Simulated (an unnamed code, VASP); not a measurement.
# Two plane-wave programs on MgSe

```
Mg Se
1.0
    -1.94728    1.94728    2.75870
     1.94728   -1.94728    2.75870
     1.94728    1.94728   -2.75870
Mg Se
1 1
Cartesian
  0.0000 0.0000 -0.2381
  0.0000 0.0000 2.5223
```

Change from the starting cell: species swapped into the GeAs type (I4mm, No. 107).

Alike in both runs: functional PBE; k mesh 5 × 5 × 5; occupations gaussian, width 0.15 eV; no spin polarisation.

The unnamed code relaxed the structure, and its values are those at the end. VASP's run is a single point on that final structure, the one shown.

```csv
,VASP,unnamed code
version,VASP 6.6.1,unnamed code
potentials or method,"VASP PAW PBE potentials, release 64 (Mg, Se), cutoff 600 eV","scalar-relativistic, plane waves, PAW"
valence electrons in the cell,8,26
```

|  | VASP | unnamed code | unnamed code less VASP |
| --- | --- | --- | --- |
| gap on the k mesh at the Fermi level (eV) | 2.13 | 2.16 | +0.023 |
| least direct gap on the mesh (eV) | 2.37 | 2.38 | +0.011 |
| pressure (GPa) | -0.1 | 0.0 | +0.12 |

VASP's potentials hold 8 valence electrons a cell and the unnamed code's 26, so a difference there can come from the potentials and not from the codes.

The k mesh is coarse, so the values compare programs but aren't converged.

How long it took:

|  | unnamed code | VASP |
| --- | --- | --- |
| wall time | 19 s | not given |
| run on | 1 thread | 1 core |
| processor | Intel Xeon at 2.3 GHz | Intel Xeon 6975P-C (Granite Rapids) |
| launch command | `dft run input.yaml --threads 1 --pin off --max-ram 2304MiB --backend cpu --events-out ev --progress --plain --runs-dir out` | `mpirun -np 1 vasp_std > vasp.out` |

Each run was timed once on a shared host, so it is rough. The unnamed code's time covers its whole relaxation, of 7 steps. The unnamed code was a development build. These times show the scale of the cost.
